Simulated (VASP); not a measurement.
Here is a VASP 6.6.1 calculation.

INCAR

```
SYSTEM = AlN
PREC = Accurate
ENCUT = 520
EDIFF = 1E-6
ISMEAR = 0
SIGMA = 0.05
LREAL = .FALSE.
LASPH = .TRUE.
NELM = 80
ALGO = Normal
ISIF = 2
LWAVE = .FALSE.
LCHARG = .FALSE.
GGA = PE
NBANDS = 16
```

Contents of KPOINTS:

```
Automatic mesh
0
G
  12 12 6
  0 0 0
```

File POSCAR:

```
AlN
1.0
    3.1518346087      0.0065496904      0.0012822858
   -1.5702451061      2.6695937181      0.0034709397
    0.0020555884      0.0076117149      5.0416565887
Al N
2 2
Direct
    0.3458141978      0.6407119031      0.0287187346
    0.6461462224      0.3984791163      0.4735015008
    0.3806952621      0.7091457122      0.3756955386
    0.6273443177      0.2516632685      0.8920842260
```

Potentials or basis: VASP PAW PBE potentials, release 64 (Al, N).

Run with:

```console
$ cat potpaw_PBE.64/Al/POTCAR potpaw_PBE.64/N/POTCAR > POTCAR
$ mpirun -np 1 vasp_std > vasp.out
```

**Question.** What does it give for the largest force?

**Answer.** 8.051 eV/Å.

**Question.** Estimate the pressure.

**Answer.** 12.7 GPa.

**Question.** Estimate the band gap on the k mesh.

**Answer.** 2.91 eV (least direct gap 2.91 eV).

Stress tensor (GPa, compression positive):
```
 10.21 -15.29   8.74
-15.29  16.44  -9.23
  8.74  -9.23  11.55
```

Caveat: the cell differs from its parent crystal (atoms moved at random and the cell strained at random); the stress differs along the axes, from 10 to 16 GPa; forces of over 1 eV/Å act on the atoms, so gaps and moduli don't describe the material at rest. A k mesh can miss the band edges.

Timing: a run of the PBE single point behind this (4 atoms in its input) took 95 s of wall time on one MPI rank of Intel Xeon Platinum 8559C (Emerald Rapids). The host was shared, so the time is rough.
